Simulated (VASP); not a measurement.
# GaHgS in VASP: a series of runs

Runs on GaHgS. Level: PBE. Tasks: single point.

Program: VASP 6.6.1. These are calculated values, not measurements. Logs are shortened: lines on timing, memory, paths and dates and some standing lists are left out, and cuts for length are marked.

**1. The cell of the first run**

Symmetry: P4/mmm, No. 123, tetragonal system. Conventional cell: a = 3.548 Å, b = 3.548 Å, c = 5.868 Å, α = 90.00°, β = 90.00°, γ = 90.00°. Within 3.3 Å of Ga (site symmetry 4/mmm) lie 4 S at 2.51 Å and 2 Hg at 2.93 Å. Within 3.9 Å of Hg (site symmetry 4/mmm) lie 2 Ga at 2.93 Å and 4 Hg at 3.55 Å and 8 S at 3.86 Å. Within 3.3 Å of S (site symmetry 4/mmm) lie 4 Ga at 2.51 Å.

**2. Single point, PBE**

File INCAR:

```
SYSTEM = GaHgS
PREC     = Accurate       ! precision mode
ENCUT    = 520            ! plane-wave cutoff, eV
EDIFF    = 1E-6           ! SCF threshold, eV
ISMEAR   = 0              ! smearing method
SIGMA    = 0.2            ! smearing width, eV
LREAL    = .False.        ! projectors in reciprocal space
LASPH    = .True.         ! aspherical terms in the spheres
NELM     = 60             ! most SCF steps
ALGO     = Normal         ! electronic algorithm
ISIF     = 2              ! what is computed and relaxed
LWAVE    = .False.        ! write WAVECAR
LCHARG   = .False.        ! write CHGCAR
GGA      = PE             ! functional
NBANDS   = 40             ! bands
```

File KPOINTS:

```
regular mesh
0
Gamma
  6 6 2
  0 0 0
```

File POSCAR:

```
GaHgS
1.0
    3.5475118336      0.0000000000      0.0000000000
    0.0000000000      3.5475118336      0.0000000000
    0.0000000000      0.0000000000     11.7357743841
Ga Hg S
2 2 2
Direct
    0.5000000000      0.5000000000      0.0000000000
    0.5000000000      0.5000000000      0.5000000000
    0.5000000000      0.5000000000      0.2500000000
    0.5000000000      0.5000000000      0.7500000000
    0.0000000000      0.0000000000      0.0000000000
    0.0000000000      0.0000000000      0.5000000000
```

Potentials or basis: VASP PAW PBE potentials, release 64 (Ga_d, Hg, S).

Launch:

```console
$ cat potpaw_PBE.64/Ga_d/POTCAR potpaw_PBE.64/Hg/POTCAR potpaw_PBE.64/S/POTCAR > POTCAR
$ mpirun -np 1 vasp_std > vasp.out
```

OUTCAR:

```text
SYSTEM = GaHgS
   PREC = Accurate
   ENCUT = 520
   EDIFF = 1E-6
   ISMEAR = 0
   LREAL = .False.
   LASPH = .True.
   NELM = 60
   ISIF = 2
   GGA = PE

 ion  position               nearest neighbor table
   1  0.500  0.500  0.000-   5 2.51   5 2.51   5 2.51   5 2.51   3 2.93   4 2.93
   2  0.500  0.500  0.500-   6 2.51   6 2.51   6 2.51   6 2.51   3 2.93   4 2.93
   3  0.500  0.500  0.250-   1 2.93   2 2.93
   4  0.500  0.500  0.750-   1 2.93   2 2.93
   5  0.000  0.000  0.000-   1 2.51   1 2.51   1 2.51   1 2.51
   6  0.000  0.000  0.500-   2 2.51   2 2.51   2 2.51   2 2.51

  LATTYP: Found a simple tetragonal cell.
 ALAT       =     3.5475118336
 C/A-ratio  =     3.3081706093

  Lattice vectors:

 A1 = (   3.5475118336,   0.0000000000,   0.0000000000)
 A2 = (   0.0000000000,   3.5475118336,   0.0000000000)
 A3 = (   0.0000000000,   0.0000000000,  11.7357743841)

Analysis of symmetry for initial positions (statically):
=====================================================================
 Subroutine PRICEL returns following result:

  LATTYP: Found a simple tetragonal cell.
 ALAT       =     3.5475118336
 C/A-ratio  =     1.6540853047

  Lattice vectors:

 A1 = (   3.5475118336,   0.0000000000,   0.0000000000)
 A2 = (   0.0000000000,   3.5475118336,   0.0000000000)
 A3 = (   0.0000000000,   0.0000000000,   5.8678871921)

   2 primitive cells build up your supercell.

 Routine SETGRP: Setting up the symmetry group for a
 simple tetragonal supercell.

 Subroutine GETGRP returns: Found 16 space group operations
 (whereof 16 operations were pure point group operations)
 out of a pool of 16 trial point group operations.

The static configuration has the point symmetry D_4h.

Analysis of symmetry for dynamics (positions and initial velocities):
=====================================================================
 Subroutine PRICEL returns following result:

  LATTYP: Found a simple tetragonal cell.
 ALAT       =     3.5475118336
 C/A-ratio  =     1.6540853047

  Lattice vectors:

 A1 = (   3.5475118336,   0.0000000000,   0.0000000000)
 A2 = (   0.0000000000,   3.5475118336,   0.0000000000)
 A3 = (   0.0000000000,   0.0000000000,   5.8678871921)

   2 primitive cells build up your supercell.

 Routine SETGRP: Setting up the symmetry group for a
 simple tetragonal supercell.

 Subroutine GETGRP returns: Found 16 space group operations
 (whereof 16 operations were pure point group operations)
 out of a pool of 16 trial point group operations.

The dynamic configuration has the point symmetry D_4h.

 Subroutine INISYM returns: Found 16 space group operations
 (whereof 16 operations are pure point group operations),
 and found     2 'primitive' translations

----------------------------------------------------------------------------------------

                                     Primitive cell

  volume of cell :      73.8464

  direct lattice vectors                    reciprocal lattice vectors
     3.547511834  0.000000000  0.000000000     0.281887714  0.000000000  0.000000000
     0.000000000  3.547511834  0.000000000     0.000000000  0.281887714  0.000000000
     0.000000000  0.000000000  5.867887192     0.000000000  0.000000000  0.170419091

  length of vectors
     3.547511834  3.547511834  5.867887192     0.281887714  0.281887714  0.170419091

  position of ions in fractional coordinates (direct lattice)
     0.500000000  0.500000000  0.000000000
     0.500000000  0.500000000  0.500000000
     0.000000000  0.000000000  0.000000000

  ion indices of the primitive-cell ions
   primitive index   ion index
                 1           1
                 2           3
                 3           5

----------------------------------------------------------------------------------------

 KPOINTS: regular mesh

Automatic generation of k-mesh.
 Grid dimensions read from file:
 generate k-points for:    6    6    2

 Generating k-lattice:

  Cartesian coordinates                     Fractional coordinates (reciprocal lattice)
     0.046981286  0.000000000  0.000000000     0.166666667  0.000000000  0.000000000
     0.000000000  0.046981286  0.000000000     0.000000000  0.166666667  0.000000000
     0.000000000  0.000000000  0.042604773     0.000000000  0.000000000  0.500000000

  Length of vectors
     0.046981286  0.046981286  0.042604773

  Shift w.r.t. Gamma in fractional coordinates (k-lattice)
     0.000000000  0.000000000  0.000000000

 Subroutine IBZKPT returns following result:
 ===========================================

 Found     20 irreducible k-points:

 Following reciprocal coordinates:
            Coordinates               Weight
  0.000000  0.000000  0.000000      1.000000
  0.166667  0.000000  0.000000      4.000000
  0.333333  0.000000  0.000000      4.000000
  0.500000  0.000000  0.000000      2.000000
  0.166667  0.166667  0.000000      4.000000
  0.333333  0.166667  0.000000      8.000000
[... 12 lines left out ...]
  0.500000  0.333333  0.500000      4.000000
  0.500000  0.500000  0.500000      1.000000
   k-points           NKPTS =     20   k-points in BZ     NKDIM =     20   number of bands    NBANDS=     40
   number of dos      NEDOS =    301   number of ions     NIONS =      6
   total plane-waves  NPLWV =  70560
   dimension x,y,z NGX =    28 NGY =   28 NGZ =   90
   dimension x,y,z NGXF=    56 NGYF=   56 NGZF=  180
   ions per type =               2   2   2
   NGX,Y,Z   is equivalent  to a cutoff of  13.12, 13.12, 12.75 a.u.
   NGXF,Y,Z  is equivalent  to a cutoff of  26.24, 26.24, 25.50 a.u.
 SYSTEM =  GaHgS
   PREC   = accura    normal or accurate (medium, high low for compatibility)
   ISTART =      0    job   : 0-new  1-cont  2-samecut
   ICHARG =      2    charge: 1-file 2-atom 10-const
   ISPIN  =      1    spin polarized calculation?
   LNONCOLLINEAR =      F non collinear calculations
   LSORBIT =      F    spin-orbit coupling
   LASPH  =      T    aspherical Exc in radial PAW
   ENCUT  =  520.0 eV  38.22 Ry    6.18 a.u.   6.60  6.60 21.82*2*pi/ulx,y,z
   NELM   =     60;   NELMIN=  2; NELMDL= -5     # of ELM steps
   EDIFF  = 0.1E-05   stopping-criterion for ELM
   LREAL  =      F    real-space projection
   EDIFFG = 0.1E-04   stopping-criterion for IOM
   NSW    =      0    number of steps for IOM
   IBRION =     -1    ionic relax: 0-MD 1-quasi-New 2-CG
   NFREE  =      0    steps in history (QN), initial steepest desc. (CG)
   ISIF   =      2    stress and relaxation
   ISYM   =      2    0-nonsym 1-usesym 2-fastsym
   POTIM  = 0.5000    time-step for ionic-motion
   TEBEG  =    0.0;   TEEND  =   0.0 temperature during run
   PSTRESS=    0.0 pullay stress
   NELECT =      62.0000    total number of electrons
   NUPDOWN=      -1.0000    fix difference up-down
   EMIN   =  10.00;   EMAX   =-10.00  energy-range for DOS
   EFERMI =   0.00;   METHOD = LEGACY
   ISMEAR =     0;   SIGMA  =   0.20  broadening in eV -4-tet -1-fermi 0-gaus
   EFERMI_NEDOS =   21; number of points for ismear=-14 and -15
   IALGO  =     38    algorithm
   IMIX   =      4    mixing-type and parameters
     AMIX     =   0.40;   BMIX     =  1.00
     AMIX_MAG =   1.60;   BMIX_MAG =  1.00
  volume/ion in A,a.u.               =      24.62       166.11
  Fermi-wavevector in a.u.,A,eV,Ry     =   1.225798  2.316422 20.443852  1.502581
  Thomas-Fermi vector in A             =   2.360823
   LORBIT       =      0    0 simple, 1 ext, 2 COOP (PROOUT), +10 PAW based schemes
   GGA     = PE    functional components
   LHFCALC =     F    Hartree Fock is set to
   AEXX    =    0.0000 exact exchange contribution
   IVDW    =     0    specifies the selected vdW correction
   LEPSILON=     F    determine dielectric tensor
   LRPA    =     F    only Hartree local field effects (RPA)
 non-spin polarized calculation
 Gauss-broadening in eV      SIGMA  =   0.20
  energy-cutoff  :      520.00
  volume of cell :      147.69
 maximum number of plane-waves:      4043
 NGX is ok and might be reduce to    28
   NGX = 13   NGY = 13   NGZ = 43

 number of electron      62.0000001 magnetization

 Free energy of the ion-electron system (eV)
  ---------------------------------------------------
  ext. energy  EPLUGINS =         0.00000000
  ---------------------------------------------------
  free energy    TOTEN  =       -15.52733413 eV

  energy without entropy =      -15.51714674  energy(sigma->0) =      -15.52224043

 E-fermi :   3.0912     XC(G=0):  -9.5159

 val. band max:        3.0132316051   @ k =   0.1667   0.0000   0.0000
 cond. band min:       3.2267026343   @ k =   0.5000   0.5000   0.0000
 fundamental gap:      0.2134710293
 Fermi energy:         3.0912035736

 k-point     1 :       0.0000    0.0000    0.0000
  band No.  band energies     occupation
      1     -12.3667      2.00000
      2     -12.3642      2.00000
      3     -12.0728      2.00000
      4     -12.0728      2.00000
      5     -12.0526      2.00000
      6     -12.0526      2.00000
[... 32 lines left out ...]
     39      10.1008      0.00000
     40      10.6692      0.00000

 k-point     2 :       0.1667    0.0000    0.0000
  band No.  band energies     occupation
      1     -12.3000      2.00000
      2     -12.2964      2.00000
      3     -12.0673      2.00000
      4     -12.0673      2.00000
      5     -12.0614      2.00000
      6     -12.0613      2.00000
[... 32 lines left out ...]
     39       9.5166      0.00000
     40       9.7132      0.00000

 k-point     3 :       0.3333    0.0000    0.0000
  band No.  band energies     occupation
      1     -12.1888      2.00000
      2     -12.1821      2.00000
      3     -12.0964      2.00000
      4     -12.0964      2.00000
      5     -12.0685      2.00000
      6     -12.0674      2.00000
[... 681 lines left out ...]
  band No.  band energies     occupation
      1     -12.3610      2.00000
      2     -12.3610      2.00000
      3     -12.1038      2.00000
      4     -12.1038      2.00000
      5     -12.0690      2.00000
      6     -12.0690      2.00000
[... 32 lines left out ...]
     39       9.6287      0.00000
     40       9.6287      0.00000

 k-point    20 :       0.5000    0.5000    0.5000
  band No.  band energies     occupation
      1     -12.4240      2.00000
      2     -12.4240      2.00000
      3     -12.0949      2.00000
      4     -12.0949      2.00000
      5     -12.0671      2.00000
      6     -12.0671      2.00000
[... 32 lines left out ...]
     39       9.7993      0.00000
     40       9.7993      0.00000

------------------------ aborting loop because EDIFF is reached ----------------------------------------

  FORCE on cell =-STRESS in cart. coord.  units (eV):
  Direction    XX          YY          ZZ          XY          YZ          ZX
  --------------------------------------------------------------------------------------
  -------------------------------------------------------------------------------------
  Total        0.0163208      0.0163208      0.1242011      0.0000000     -0.0000000     -0.0000000
  in kB        0.1770486      0.1770486      1.3473376      0.0000000     -0.0000000     -0.0000000
  external PRESSURE =       0.5671450 kB  Pullay stress =       0.0000000 kB

 VOLUME and BASIS-vectors are now :
 -----------------------------------------------------------------------------
  energy-cutoff  :      520.00
  volume of cell :      147.69
      direct lattice vectors                 reciprocal lattice vectors
     3.547511834  0.000000000  0.000000000     0.281887714  0.000000000  0.000000000
     0.000000000  3.547511834  0.000000000     0.000000000  0.281887714  0.000000000
     0.000000000  0.000000000 11.735774384     0.000000000  0.000000000  0.085209545

 POSITION                                       TOTAL-FORCE (eV/Angst)
 -----------------------------------------------------------------------------------
      1.77376      1.77376      0.00000        -0.000000      0.000000      0.000000
      1.77376      1.77376      5.86789        -0.000000      0.000000     -0.000000
      1.77376      1.77376      2.93394         0.000000      0.000000      0.000000
      1.77376      1.77376      8.80183        -0.000000     -0.000000      0.000000
      0.00000      0.00000      0.00000        -0.000000      0.000000      0.000000
      0.00000      0.00000      5.86789        -0.000000      0.000000      0.000000
 -----------------------------------------------------------------------------------
    total drift:                                0.000000      0.000000     -0.000000

  FREE ENERGIE OF THE ION-ELECTRON SYSTEM (eV)
  ---------------------------------------------------
  free  energy   TOTEN  =       -15.5273341333 eV

  energy  without entropy=      -15.5171467363  energy(sigma->0) =      -15.52224043
```

It took 3.1 min on 1 thread of Oxide Virtual Turin-like, shared host; peak memory 0.27 GiB.

Results:

```yaml
Free_energy: -15.5273 eV
Pressure: 0.1 GPa
Band_gap_on_the_k_mesh: zero (bands 31 and 32 overlap by 2.76 eV)
```

Levels at points of the mesh, in eV from the Fermi level:
```
           k point  band 30  band 31  band 32  band 33  band 34  band 35
(0.00, 0.00, 0.00)    -3.03    -1.63    -1.43     2.27     3.26     4.78
(0.50, 0.00, 0.00)    -1.76    -0.58     0.39     1.83     1.95     2.86
(0.50, 0.50, 0.00)    -1.97    -1.75     0.14     1.09     1.73     1.73
(0.00, 0.00, 0.50)    -3.09    -1.55    -1.55     2.67     2.67     4.79
(0.50, 0.00, 0.50)    -1.76     0.86     0.86     1.06     1.06     3.06
(0.50, 0.50, 0.50)    -1.99    -1.20    -1.20     2.12     2.12     2.12
```

Caveat: spin-orbit coupling is left out, which moves the levels of the heavy elements.

**3. Single point, PBE**

This run uses another cell than the first one, of 24.71 Å³/atom.

File INCAR:

```
SYSTEM = GaHgS
PREC = Accurate
ENCUT = 520
EDIFF = 1E-6
ISMEAR = 0
SIGMA = 0.2
LREAL = .FALSE.
LASPH = .TRUE.
NELM = 80
ALGO = Normal
ISIF = 2
LWAVE = .FALSE.
LCHARG = .TRUE.
GGA = PE
LELF = .TRUE.
LVHAR = .TRUE.
NBANDS = 40
```

File KPOINTS:

```
regular mesh
0
G
  6 6 2
  0 0 0
```

File POSCAR:

```
GaHgS
1.0
    3.5474305365     -0.0002928216      0.0014475674
   -0.0003077344      3.5456117059      0.0001297152
    0.0039027504      0.0006173246     11.7886553199
Ga Hg S
2 2 2
Direct
    0.4945048590      0.4984175731     -0.0000807341
    0.5049672434      0.5013845343      0.4999439099
    0.4997946053      0.4997778290      0.2501048364
    0.5002337919      0.5003291790      0.7499743793
   -0.0039230573     -0.0010699746     -0.0000290522
    0.0044225577      0.0011608592      0.5000866607
```

Potentials or basis: VASP PAW PBE potentials, release 64 (Ga_d, Hg, S).

Launch:

```console
$ cat potpaw_PBE.64/Ga_d/POTCAR potpaw_PBE.64/Hg/POTCAR potpaw_PBE.64/S/POTCAR > POTCAR
$ mpirun -np 1 vasp_std > vasp.out
```

It took 7.9 min on 1 thread of Oxide Virtual Turin-like, shared host; peak memory 0.35 GiB.

Results (log left out):

| Property | Result |
| --- | --- |
| Free energy | -15.5277 eV |
| Pressure | 0.0 GPa |
| Largest force | 0.011 eV/Å |
| Band gap on the k mesh | zero (bands 31 and 32 overlap by 2.75 eV) |

Forces on the atoms (eV/Å):
```
Ga   0.011  0.004  0.001
Ga  -0.003 -0.002  0.002
Hg   0.001  0.000 -0.004
Hg   0.000  0.000  0.000
S   -0.008 -0.003  0.002
S   -0.002  0.000 -0.001
```

Levels at points of the mesh, in eV from the Fermi level:
| k point | band 27 | band 28 | band 29 | band 30 | band 31 | band 32 | band 33 | band 34 | band 35 | band 36 |
| --- | --- | --- | --- | --- | --- | --- | --- | --- | --- | --- |
| (0.00, 0.00, 0.00) | -3.11 | -3.06 | -3.05 | -3.01 | -1.66 | -1.45 | 2.28 | 3.22 | 4.78 | 4.82 |
| (0.50, 0.00, 0.00) | -2.42 | -2.38 | -1.76 | -1.75 | -0.56 | 0.40 | 1.81 | 1.96 | 2.87 | 3.13 |
| (0.00, 0.50, 0.00) | -2.42 | -2.38 | -1.76 | -1.75 | -0.56 | 0.40 | 1.81 | 1.96 | 2.86 | 3.12 |
| (0.50, 0.50, 0.00) | -4.80 | -4.33 | -2.00 | -1.97 | -1.72 | 0.12 | 1.12 | 1.75 | 1.75 | 2.65 |
| (0.00, 0.00, 0.50) | -3.09 | -3.09 | -3.08 | -3.08 | -1.57 | -1.57 | 2.65 | 2.66 | 4.80 | 4.80 |
| (0.50, 0.00, 0.50) | -2.73 | -2.73 | -1.75 | -1.75 | 0.86 | 0.86 | 1.06 | 1.06 | 3.06 | 3.06 |
| (0.00, 0.50, 0.50) | -2.73 | -2.72 | -1.76 | -1.76 | 0.86 | 0.87 | 1.06 | 1.06 | 3.06 | 3.06 |
| (0.50, 0.50, 0.50) | -4.53 | -4.53 | -1.98 | -1.98 | -1.18 | -1.18 | 2.13 | 2.13 | 2.13 | 2.13 |

Caveat: spin-orbit coupling is left out, which moves the levels of the heavy elements.

[end of part 1 of 2]
